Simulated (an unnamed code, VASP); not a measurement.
**One calculation of BiIr, two programs**

```
CELL_PARAMETERS angstrom
0.00000 2.81254 2.81254
2.81254 0.00000 2.81254
2.81254 2.81254 0.00000
ATOMIC_POSITIONS crystal
Ir 0.00000 0.00000 0.00000
Bi 0.50000 0.50000 0.50000
```

Alike in both runs: task single point; functional PBE; k mesh 6 × 6 × 6; occupations fermi-dirac, width 0.08 eV; no spin polarisation.

|  | VASP | unnamed code |
| --- | --- | --- |
| version | VASP 6.6.1 | unnamed code |
| potentials or method | VASP PAW PBE potentials, release 64 (Ir, Bi_d), cutoff 500 eV | all-electron LAPW, scalar-relativistic |

|  | VASP | unnamed code | unnamed code less VASP |
| --- | --- | --- | --- |
| pressure (GPa) | 0.3 | 0.2 | -0.03 |

The unnamed code ran all-electron here, and VASP with PAW potentials.

Neither program's run includes spin-orbit coupling.
